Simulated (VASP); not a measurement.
# Na2LiSCl in VASP: further runs, part 2 of 2

VASP 6.6.1.

## Step 4: Single point, PBE+D3(BJ)

The input, INCAR:

```
SYSTEM = Na2LiSCl
PREC     = Accurate       ! precision mode
ENCUT    = 520            ! plane-wave cutoff, eV
EDIFF    = 1E-7           ! SCF threshold, eV
ISMEAR   = -1             ! smearing method
SIGMA    = 0.05           ! smearing width, eV
LREAL    = Auto         
LASPH    = .TRUE.         ! aspherical terms in the spheres
NELM     = 100            ! most SCF steps
ALGO     = Normal         ! electronic algorithm
ISIF     = 2              ! what is computed and relaxed
LWAVE    = .FALSE.        ! write WAVECAR
LCHARG   = .TRUE.         ! write CHGCAR
GGA      = PE             ! functional
IVDW     = 12             ! dispersion correction
LELF     = .TRUE.         ! ELF
LVHAR    = .TRUE.       
ISYM     = 0            
NBANDS   = 76             ! bands
```

The input, KPOINTS:

```
Automatic mesh
0
Gamma
  1 1 1
  0.25 0.25 0.25
```

The input, POSCAR:

```
Na2LiSCl
1.0
    7.4085490000      0.0137370000      0.1666930000
    0.0137370000      7.2540610000      0.1094660000
    0.1666930000      0.1094660000      7.7222800000
Na S Li Cl
8 4 4 4
Direct
    1.0293505063      0.9801014612      0.6712680309
    0.0434543987      0.7088166329      0.2379640643
    0.7256194789      0.7932441601      0.0025180448
    0.1951709597      0.1782638103      0.2612261587
    0.8165734933      0.2778802945      0.9654515856
    0.4878278706      0.4604858689      0.6850175029
    0.4048225113      1.0414617574      0.7491078112
    0.6466813234      0.7996755190      0.4493865115
    0.2151919038      0.3105290975      0.5596065719
    0.7255324653      0.5029854520      0.2457311845
    0.2893265212      0.7856122451      0.5065259825
    0.7163472113      0.1344212683      0.5925626079
    0.5765589750      0.2303401712      0.3707558179
    0.1434641147      0.6041935376      0.7197618950
    0.9036193039      0.3781203008      0.4789455537
    0.3622705842      0.5311950323      0.3474806966
    0.5189624165      0.0498385456      0.0948802649
    0.8186735420      0.6102238490      0.7109134980
    0.0031106841      0.9956164897      0.0143470991
    0.2513759474      0.4852614517      0.0296409557
```

Potentials or basis: VASP PAW PBE potentials, release 64 (Na_pv, S, Li_sv, Cl).

Command:

```console
$ cat potpaw_PBE.64/Na_pv/POTCAR potpaw_PBE.64/S/POTCAR potpaw_PBE.64/Li_sv/POTCAR potpaw_PBE.64/Cl/POTCAR > POTCAR
$ mpirun -np 1 vasp_std > vasp.out
```

OUTCAR:

```text
SYSTEM = Na2LiSCl
   PREC = Accurate
   ENCUT = 520
   EDIFF = 1E-7
   ISMEAR = -1
   LREAL = Auto
   LASPH = .TRUE.
   NELM = 100
   ISIF = 2
   GGA = PE
   IVDW = 12
   ISYM = 0
 IVDW          = 12

 ion  position               nearest neighbor table
   1  0.029  0.980  0.671-  19 2.65  12 2.66  11 2.68
   2  0.043  0.709  0.238-  19 2.69  10 2.79
   3  0.726  0.793  0.003-  17 2.51  19 2.54  18 2.71  10 2.78
   4  0.195  0.178  0.261-   9 2.53
[... 266 lines left out ...]
  -------------------------------------------------------------------------------------
  Total       2.91169     5.16448    -4.41684    -0.47987     0.03511     2.64451
  in kB      11.24868    19.95181   -17.06347    -1.85386     0.13563    10.21645
  external pressure =        4.71 kB  Pullay stress =        0.00 kB

 VOLUME and BASIS-vectors are now :
 -----------------------------------------------------------------------------
  energy-cutoff  :      520.00
  volume of cell :      414.72
      direct lattice vectors                 reciprocal lattice vectors
     7.408549000  0.013737000  0.166693000     0.135045112 -0.000211790 -0.002912079
     0.013737000  7.254061000  0.109466000    -0.000211790  0.137883644 -0.001949977
     0.166693000  0.109466000  7.722280000    -0.002912079 -0.001949977  0.129585936

 POSITION                                       TOTAL-FORCE (eV/Angst)
 -----------------------------------------------------------------------------------
      0.34280      7.18360      5.29590        -0.298694      0.317941     -0.391829
      0.37134      5.16845      1.92246         0.226775     -0.105006      0.133867
      5.38710      5.76449      0.22723        -0.358749     -0.636970     -0.155806
      1.49193      1.32441      2.06931        -0.007814     -0.586179     -0.620928
      6.21438      2.13266      7.62202        -0.413600      0.555160     -0.184281
      3.73461      3.42208      5.42162         0.518118      0.064661      0.358194
[... 12 lines left out ...]
      0.03911      7.22388      0.22030         0.831624     -0.258254      0.298249
      1.87394      3.52681      0.32392        -0.043808      0.235144     -0.073911
 -----------------------------------------------------------------------------------
    total drift:                               -0.000745      0.001329     -0.002907

  FREE ENERGIE OF THE ION-ELECTRON SYSTEM (eV)
  ---------------------------------------------------
  free  energy   TOTEN  =       -72.1355126277 eV

  energy  without entropy=      -72.1355126277  energy(sigma->0) =      -72.13551263
```

stdout:

```text
POSCAR found type information on POSCAR NaS LiCl
 POSCAR found :  4 types and      20 ions
 scaLAPACK will be used
 LDA part: xc-table for (Slater+PW92), standard interpolation
 POSCAR, INCAR and KPOINTS ok, starting setup
 FFT: planning ... GRIDC
 FFT: planning ... GRID_SOFT
 FFT: planning ... GRID
 WAVECAR not read
 entering main loop
```

It took 57 s on 1 thread of AMD EPYC 9R45 (Zen 5), shared host; peak memory 0.42 GiB.

What came out:

```
Free energy                : -72.1355 eV
Largest force              : 1.018 eV/Å
Dispersion energy per atom : -0.231 eV
```

Forces on the atoms (eV/Å):
```
Na  -0.299  0.318 -0.392
Na   0.227 -0.105  0.134
Na  -0.359 -0.637 -0.156
Na  -0.008 -0.586 -0.621
Na  -0.414  0.555 -0.184
Na   0.518  0.065  0.358
Na  -0.030 -0.027  0.037
Na   0.031  0.338 -0.090
S   -0.274  0.096 -0.207
S   -0.066  0.233  0.102
S   -0.141  0.292  0.176
S    0.485 -0.289  0.847
Li  -0.141  0.084 -0.709
Li  -0.140 -0.703 -0.103
Li  -0.201 -0.109  0.328
Li   0.183  0.029 -0.289
Cl  -0.346  0.336  0.240
Cl   0.186  0.133  0.304
Cl   0.832 -0.258  0.298
Cl  -0.044  0.235 -0.074
```

Levels at points of the mesh, in eV from the Fermi level:
| k point | band 56 | band 57 | band 58 | band 59 | band 60 | band 61 | band 62 | band 63 | band 64 | band 65 |
| --- | --- | --- | --- | --- | --- | --- | --- | --- | --- | --- |
| (0.25, 0.25, 0.25) | -2.05 | -1.95 | -1.76 | -1.62 | -1.32 | 1.98 | 2.76 | 2.98 | 3.12 | 3.62 |

Caveat: the k points lie up to 0.87 Å⁻¹ apart, too coarse for converged energies, forces and pressures; the cutoff is under 1.25 times the usual one of these potentials, so pressure, stress and relaxed cells hold a basis-set (Pulay) error; the atoms stand as in a frame of molecular dynamics.

## Step 5: Single point, PBE+D3(BJ)

The input, INCAR:

```
PREC     = Accurate       # precision mode
ENCUT    = 520            # plane-wave cutoff, eV
EDIFF    = 1E-6           # SCF threshold, eV
ISMEAR   = -1             # smearing method
SIGMA    = 0.05           # smearing width, eV
LREAL    = Auto         
LASPH    = T              # aspherical terms in the spheres
NELM     = 80             # most SCF steps
ALGO     = Normal         # electronic algorithm
ISIF     = 2              # what is computed and relaxed
LWAVE    = F              # write WAVECAR
LCHARG   = F              # write CHGCAR
GGA      = PE             # functional
IVDW     = 12             # dispersion correction
ISYM     = 0            
NBANDS   = 76             # bands
```

KPOINTS is that of step 4.

The input, POSCAR:

```
Na2LiSCl
1.0
    7.4085490000      0.0137370000      0.1666930000
    0.0137370000      7.2540610000      0.1094660000
    0.1666930000      0.1094660000      7.7222800000
Na S Li Cl
8 4 4 4
Direct
    1.0246199775      0.9976527744      0.6567218443
    0.0601983262      0.6958778309      0.2294486082
    0.7008334709      0.7808069115     -0.0160717875
    0.2226028388      0.1222628521      0.2582438140
    0.7834449750      0.2813044505      0.9620993973
    0.4836917311      0.4637333837      0.7074550438
    0.3678929847      1.0294070099      0.7070232816
    0.6912498385      0.8150523117      0.4322996543
    0.2141891496      0.2929705664      0.5297382188
    0.7169491421      0.5242078373      0.2434421779
    0.2841441967      0.7737077664      0.4965137831
    0.7070269716      0.1537895382      0.6295551090
    0.6166096779      0.1990340286      0.3602182288
    0.1326266173      0.5366179155      0.7007474029
    0.9042983530      0.3606298519      0.4840837275
    0.3895593288      0.5201304358      0.3414276080
    0.5110532369      0.0665446935      0.0975681562
    0.8147861356      0.6356140373      0.7059478196
    0.0272830985      0.9888735514      0.0057931163
    0.2697147883      0.5178538759     -0.0033953650
```

Command:

```console
$ cat potpaw_PBE.64/Na_pv/POTCAR potpaw_PBE.64/S/POTCAR potpaw_PBE.64/Li_sv/POTCAR potpaw_PBE.64/Cl/POTCAR > POTCAR
$ mpirun -np 1 vasp_std > vasp.out
```

Run time: 57 s. Hardware: 1 thread of AMD EPYC 9R45 (Zen 5), shared host; peak memory 0.42 GiB.

The run converged. Its results:

```yaml
Free_energy: -72.2108 eV
Largest_force: 0.905 eV/Å
Dispersion_energy_per_atom: -0.231 eV
```

Forces in eV/Å, atoms in the order of the input:
```
Na  -0.370 -0.377 -0.037
Na   0.077 -0.235 -0.082
Na  -0.145  0.177  0.237
Na  -0.419 -0.402 -0.400
Na   0.136  0.116  0.029
Na   0.209 -0.012 -0.175
Na   0.705 -0.032  0.567
Na  -0.607  0.226  0.275
S   -0.141  0.683  0.050
S    0.315 -0.758  0.105
S   -0.078 -0.103  0.005
S   -0.024 -0.364  0.034
Li  -0.321  0.628 -0.421
Li  -0.071  0.542  0.026
Li  -0.237  0.350 -0.030
Li   0.117  0.104 -0.188
Cl   0.687 -0.150 -0.013
Cl   0.364 -0.391 -0.007
Cl  -0.164  0.078  0.148
Cl  -0.033 -0.081 -0.124
```

Levels at points of the mesh, in eV from the Fermi level:
| k point | band 57 | band 58 | band 59 | band 60 | band 61 | band 62 | band 63 | band 64 |
| --- | --- | --- | --- | --- | --- | --- | --- | --- |
| (0.25, 0.25, 0.25) | -1.90 | -1.79 | -1.72 | -1.31 | 1.93 | 2.77 | 3.11 | 3.29 |

Caveat: the k points lie up to 0.87 Å⁻¹ apart, too coarse for converged energies, forces and pressures; the cutoff is under 1.25 times the usual one of these potentials, so pressure, stress and relaxed cells hold a basis-set (Pulay) error; the atoms stand as in a frame of molecular dynamics.

## Step 6: The runs side by side

```csv
cell,smearing,largest force (eV/Å)
"as given, atomic positions A",fermi-dirac 0.062 eV,1.44
"as given, atomic positions B",fermi-dirac 0.05 eV,0.91
"as given, atomic positions C",fermi-dirac 0.05 eV,1.02
"as given, atomic positions D",fermi-dirac 0.05 eV,0.90
```

Alike in all rows: task single point; level PBE+D3(BJ); potentials or basis VASP PAW PBE potentials, release 64 (Na_pv, S, Li_sv, Cl); no spin polarisation; k mesh 1 × 1 × 1, shifted; cutoff (eV) 520.

Caveats: all runs use coarse meshes; the cutoff is under 1.25 times the usual one of these potentials, so pressure, stress and relaxed cells hold a basis-set (Pulay) error; the atoms stand as in a frame of molecular dynamics.

Absolute energies hang on the potentials; compare differences alone.
